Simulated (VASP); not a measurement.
# BaCdCl4 (I-42m) in VASP: relaxation of cell and atoms with PBE

Aim: the relaxation of cell and atoms of BaCdCl4 with PBE.

All numbers are computed with VASP 6.6.1; they aren't measurements. Logs are shortened: lines on timing, memory, paths and dates and some standing lists are left out, and cuts for length are marked.

### Step 1. The cell of the first run

Symmetry: I-42m, No. 121, tetragonal system. Conventional cell: a = 6.916 Å, b = 6.916 Å, c = 8.080 Å, α = 90.00°, β = 90.00°, γ = 90.00°. Ba (site symmetry -42m) has 8 Cl at 3.22 to 3.28 Å and 2 Cd at 4.04 Å within 4.2 Å. Within 3.3 Å of Cd (site symmetry -42m) lie 4 Cl at 2.49 Å. Within 3.3 Å of Cl (site symmetry m) lie 1 Cd at 2.49 Å and 2 Ba at 3.22 to 3.28 Å.

The cell was generated, and may not be a known phase.

### Step 2. Relaxation of cell and atoms, PBE

The input, INCAR:

```
SYSTEM = BaCdCl4
  PREC = Accurate
  ENCUT = 600
  EDIFF = 1E-6
  ISMEAR = 0
  SIGMA = 0.02
  LREAL = .FALSE.
  LASPH = .TRUE.
  NELM = 60
  ALGO = Normal
  ISIF = 3
  LWAVE = .FALSE.
  LCHARG = .FALSE.
  GGA = PE
  IBRION = 2
  NSW = 100
  EDIFFG = -0.01
```

The input, KPOINTS:

```
Automatic mesh
0
G
  6 6 6
  0 0 0
```

The input, POSCAR:

```
BaCdCl4
1.0
   -3.4581670820      3.4581670820      4.0400006216
    3.4581670820     -3.4581670820      4.0400006216
    3.4581670820      3.4581670820     -4.0400006216
Ba Cd Cl
1 1 4
Direct
    0.5000000000      0.5000000000      0.0000000000
    0.0000000000      0.0000000000      0.0000000000
    0.9740340148      0.3868806815      0.0000000000
    0.3868806815      0.9740340148      0.0000000000
    0.6131193185      0.6131193185      0.5871533333
    0.0259659852      0.0259659852      0.4128466667
```

Potentials or basis: VASP PAW PBE potentials, release 64 (Ba_sv, Cd, Cl).

Run with:

```sh
> cat potpaw_PBE.64/Ba_sv/POTCAR potpaw_PBE.64/Cd/POTCAR potpaw_PBE.64/Cl/POTCAR > POTCAR
> mpirun -np 1 vasp_std > vasp.out
```

OUTCAR:

```text
SYSTEM = BaCdCl4
   PREC = Accurate
   ENCUT = 600
   EDIFF = 1E-6
   ISMEAR = 0
   LREAL = .FALSE.
   LASPH = .TRUE.
   NELM = 60
   ISIF = 3
   GGA = PE
   IBRION = 2
   NSW = 100
   EDIFFG = -0.01

 ion  position               nearest neighbor table
   1  0.500  0.500  0.000-   3 3.22   4 3.22   6 3.22   5 3.22   5 3.28   4 3.28   3 3.28   6 3.28
                             2 4.04   2 4.04
   2  0.000  0.000  0.000-   6 2.49   5 2.49   3 2.49   4 2.49   1 4.04   1 4.04
   3  0.974  0.387  0.000-   2 2.49   1 3.22   1 3.28
   4  0.387  0.974  0.000-   2 2.49   1 3.22   1 3.28
   5  0.613  0.613  0.587-   2 2.49   1 3.22   1 3.28
   6  0.026  0.026  0.413-   2 2.49   1 3.22   1 3.28

  LATTYP: Found a body centered tetragonal cell.
 ALAT       =     6.9163341640
 C/A-ratio  =     1.1682491117

  Lattice vectors:

 A1 = (  -3.4581670820,   3.4581670820,   4.0400006216)
 A2 = (   3.4581670820,  -3.4581670820,   4.0400006216)
 A3 = (   3.4581670820,   3.4581670820,  -4.0400006216)

Analysis of symmetry for initial positions (statically):
=====================================================================
 Subroutine PRICEL returns:
 Original cell was already a primitive cell.

 Routine SETGRP: Setting up the symmetry group for a
 body centered tetragonal supercell.

 Subroutine GETGRP returns: Found  8 space group operations
 (whereof  8 operations were pure point group operations)
 out of a pool of 16 trial point group operations.

The static configuration has the point symmetry D_2d.

Analysis of symmetry for dynamics (positions and initial velocities):
=====================================================================
 Subroutine PRICEL returns:
 Original cell was already a primitive cell.

 Routine SETGRP: Setting up the symmetry group for a
 body centered tetragonal supercell.

 Subroutine GETGRP returns: Found  8 space group operations
 (whereof  8 operations were pure point group operations)
 out of a pool of 16 trial point group operations.

The dynamic configuration has the point symmetry D_2d.

 Subroutine INISYM returns: Found  8 space group operations
 (whereof  8 operations are pure point group operations),
 and found     1 'primitive' translations

----------------------------------------------------------------------------------------

                                     Primitive cell

  volume of cell :     193.2562

  direct lattice vectors                    reciprocal lattice vectors
    -3.458167082  3.458167082  4.040000622     0.000000000  0.144585264  0.123762357
     3.458167082 -3.458167082  4.040000622     0.144585264  0.000000000  0.123762357
     3.458167082  3.458167082 -4.040000622     0.144585264  0.144585264  0.000000000

  length of vectors
     6.343456799  6.343456799  6.343456799     0.190320833  0.190320833  0.204474441

  position of ions in fractional coordinates (direct lattice)
     0.500000000  0.500000000  0.000000000
     0.000000000  0.000000000  0.000000000
     0.974034015  0.386880682  0.000000000
     0.386880682  0.974034015  0.000000000
     0.613119318  0.613119318  0.587153333
     0.025965985  0.025965985  0.412846667

  ion indices of the primitive-cell ions
   primitive index   ion index
                 1           1
                 2           2
                 3           3
                 4           4
                 5           5
                 6           6

----------------------------------------------------------------------------------------

 KPOINTS: Automatic mesh

Automatic generation of k-mesh.
 Grid dimensions read from file:
 generate k-points for:    6    6    6

 Generating k-lattice:

  Cartesian coordinates                     Fractional coordinates (reciprocal lattice)
     0.000000000  0.024097544  0.020627060     0.166666667  0.000000000 -0.000000000
     0.024097544  0.000000000  0.020627060     0.000000000  0.166666667 -0.000000000
     0.024097544  0.024097544  0.000000000     0.000000000  0.000000000  0.166666667

  Length of vectors
     0.031720139  0.031720139  0.034079074

  Shift w.r.t. Gamma in fractional coordinates (k-lattice)
     0.000000000  0.000000000  0.000000000

 Subroutine IBZKPT returns following result:
 ===========================================

 Found     30 irreducible k-points:

 Following reciprocal coordinates:
            Coordinates               Weight
  0.000000  0.000000  0.000000      1.000000
  0.166667  0.000000 -0.000000      8.000000
  0.333333  0.000000 -0.000000      8.000000
  0.500000  0.000000  0.000000      4.000000
  0.166667  0.166667 -0.000000      8.000000
  0.333333  0.166667 -0.000000     16.000000
[... 16 lines left out ...]
 -0.333333 -0.333333  0.166667      8.000000
 -0.166667 -0.333333  0.166667      8.000000
 [... further k-points ...]
   k-points           NKPTS =     30   k-points in BZ     NKDIM =     30   number of bands    NBANDS=     30
   number of dos      NEDOS =    301   number of ions     NIONS =      6
   total plane-waves  NPLWV = 157464
   dimension x,y,z NGX =    54 NGY =   54 NGZ =   54
   dimension x,y,z NGXF=   108 NGYF=  108 NGZF=  108
   ions per type =               1   1   4
   NGX,Y,Z   is equivalent  to a cutoff of  14.15, 14.15, 14.15 a.u.
   NGXF,Y,Z  is equivalent  to a cutoff of  28.30, 28.30, 28.30 a.u.
 SYSTEM =  BaCdCl4
   PREC   = accura    normal or accurate (medium, high low for compatibility)
   ISTART =      0    job   : 0-new  1-cont  2-samecut
   ICHARG =      2    charge: 1-file 2-atom 10-const
   ISPIN  =      1    spin polarized calculation?
   LNONCOLLINEAR =      F non collinear calculations
   LSORBIT =      F    spin-orbit coupling
   LASPH  =      T    aspherical Exc in radial PAW
   ENCUT  =  600.0 eV  44.10 Ry    6.64 a.u.  12.67 12.67 12.67*2*pi/ulx,y,z
   NELM   =     60;   NELMIN=  2; NELMDL= -5     # of ELM steps
   EDIFF  = 0.1E-05   stopping-criterion for ELM
   LREAL  =      F    real-space projection
   EDIFFG = -.1E-01   stopping-criterion for IOM
   NSW    =    100    number of steps for IOM
   IBRION =      2    ionic relax: 0-MD 1-quasi-New 2-CG
   NFREE  =      1    steps in history (QN), initial steepest desc. (CG)
   ISIF   =      3    stress and relaxation
   ISYM   =      2    0-nonsym 1-usesym 2-fastsym
   POTIM  = 0.5000    time-step for ionic-motion
   TEBEG  =    0.0;   TEEND  =   0.0 temperature during run
   PSTRESS=    0.0 pullay stress
   NELECT =      50.0000    total number of electrons
   NUPDOWN=      -1.0000    fix difference up-down
   EMIN   =  10.00;   EMAX   =-10.00  energy-range for DOS
   EFERMI =   0.00;   METHOD = LEGACY
   ISMEAR =     0;   SIGMA  =   0.02  broadening in eV -4-tet -1-fermi 0-gaus
   EFERMI_NEDOS =   21; number of points for ismear=-14 and -15
   IALGO  =     38    algorithm
   IMIX   =      4    mixing-type and parameters
     AMIX     =   0.40;   BMIX     =  1.00
     AMIX_MAG =   1.60;   BMIX_MAG =  1.00
  volume/ion in A,a.u.               =      32.21       217.36
  Fermi-wavevector in a.u.,A,eV,Ry     =   1.043167  1.971299 14.805815  1.088197
  Thomas-Fermi vector in A             =   2.177864
   LORBIT       =      0    0 simple, 1 ext, 2 COOP (PROOUT), +10 PAW based schemes
   GGA     = PE    functional components
   LHFCALC =     F    Hartree Fock is set to
   AEXX    =    0.0000 exact exchange contribution
   IVDW    =     0    specifies the selected vdW correction
   LEPSILON=     F    determine dielectric tensor
   LRPA    =     F    only Hartree local field effects (RPA)
 conjugate gradient relaxation of ions
 non-spin polarized calculation
 Gauss-broadening in eV      SIGMA  =   0.02
  energy-cutoff  :      600.00
  volume of cell :      193.26
 maximum number of plane-waves:      6474
 NGX is ok and might be reduce to    54

--------------------------------------- Ionic step        1  -------------------------------------------

 number of electron      49.9999998 magnetization

 Free energy of the ion-electron system (eV)
  ---------------------------------------------------
  ext. energy  EPLUGINS =         0.00000000
  ---------------------------------------------------
  free energy    TOTEN  =       -20.66326499 eV

  energy without entropy =      -20.66326499  energy(sigma->0) =      -20.66326499

------------------------ aborting loop because EDIFF is reached ----------------------------------------

  FORCE on cell =-STRESS in cart. coord.  units (eV):
  Direction    XX          YY          ZZ          XY          YZ          ZX
  --------------------------------------------------------------------------------------
  -------------------------------------------------------------------------------------
  Total        0.3484480      0.3484480      0.3338012      0.0000000      0.0000000      0.0000000
  in kB        2.8887847      2.8887847      2.7673562      0.0000000      0.0000000      0.0000000
  external PRESSURE =       2.8483085 kB  Pullay stress =       0.0000000 kB
[... 305 lines left out ...]
  energy  without entropy=      -20.6672216667  energy(sigma->0) =      -20.66722167

--------------------------------------- Ionic step        9  -------------------------------------------

 number of electron      49.9999997 magnetization

 Free energy of the ion-electron system (eV)
  ---------------------------------------------------
  ext. energy  EPLUGINS =         0.00000000
  ---------------------------------------------------
  free energy    TOTEN  =       -20.66734335 eV

  energy without entropy =      -20.66734335  energy(sigma->0) =      -20.66734335

 E-fermi :  -0.9315     XC(G=0):  -7.7713

 val. band max:       -1.0239859028   @ k =   0.5000   0.5000   0.5000
 cond. band min:       2.6808356018   @ k =   0.0000   0.0000   0.0000
 fundamental gap:      3.7048215046
 Fermi energy:        -0.9315489282

 k-point     1 :       0.0000    0.0000    0.0000
  band No.  band energies     occupation
      1     -26.8127      2.00000
      2     -14.2451      2.00000
      3     -13.9399      2.00000
      4     -13.9399      2.00000
      5     -13.8700      2.00000
      6     -12.0118      2.00000
[... 781 lines left out ...]
     29       5.4516      0.00000
     30       5.6862      0.00000

 [... further k-points ...]

------------------------ aborting loop because EDIFF is reached ----------------------------------------

  FORCE on cell =-STRESS in cart. coord.  units (eV):
  Direction    XX          YY          ZZ          XY          YZ          ZX
  --------------------------------------------------------------------------------------
  -------------------------------------------------------------------------------------
  Total       -0.0340400     -0.0340400     -0.0179957      0.0000000      0.0000000      0.0000000
  in kB       -0.2786183     -0.2786183     -0.1472954      0.0000000      0.0000000      0.0000000
  external PRESSURE =      -0.2348440 kB  Pullay stress =       0.0000000 kB
[... 21 lines left out ...]
  FREE ENERGIE OF THE ION-ELECTRON SYSTEM (eV)
  ---------------------------------------------------
  free  energy   TOTEN  =       -20.6673433509 eV

  energy  without entropy=      -20.6673433509  energy(sigma->0) =      -20.66734335

 reached required accuracy - stopping structural energy minimisation
```

Wall time 50 min (1 thread of Intel Xeon 8259CL, shared host); peak memory 0.56 GiB.

Results:

* Free energy: -20.6673 eV
* Relaxed volume: 32.62 Å³/atom
* Relaxed cell: a = 6.367 Å, b = 6.367 Å, c = 6.367 Å, α = 113.67°, β = 113.67°, γ = 101.36°
* Space group after relaxing (to 0.1 Å): I-42m (No. 121)
* Energy gained by relaxing: 0.7 meV/atom
* Ionic steps: 9
* Pressure after relaxing: 0.0 GPa
* Largest force after relaxing: 0.004 eV/Å
* Band gap on the k mesh: 3.70 eV (least direct gap 3.81 eV)

Forces on the atoms (eV/Å):
```
Ba   0.000  0.000  0.000
Cd   0.000  0.000  0.000
Cl  -0.002  0.002 -0.002
Cl   0.002 -0.002 -0.002
Cl   0.002  0.002  0.002
Cl  -0.002 -0.002  0.002
```

Step by step:
```tsv
step	energy change (eV)	largest force (eV/Å)	pressure (GPa)	volume (Å³)
1	0.0000	0.0482	0.28	193.26
2	-0.0017	0.0419	0.00	194.86
3	-0.0017	0.0430	-0.01	194.94
4	-0.0021	0.0384	-0.01	195.05
5	-0.0029	0.0260	-0.01	195.38
6	-0.0036	0.0270	0.00	196.03
7	-0.0039	0.0113	-0.05	196.09
8	-0.0040	0.0087	-0.08	196.15
9	-0.0041	0.0039	-0.02	195.74
```

Final structure:
```
Ba Cd Cl
1.0
    -3.48289    3.48289    4.03414
     3.48289   -3.48289    4.03414
     3.48289    3.48289   -4.03414
Ba Cd Cl
1 1 4
Direct
  0.50000 0.50000 0.00000
  0.00000 0.00000 0.00000
  0.97914 0.38777 0.00000
  0.38777 0.97914 0.00000
  0.61223 0.61223 0.59137
  0.02086 0.02086 0.40863
```

Caveat: spin-orbit coupling is left out, which moves the levels of the heavy elements.
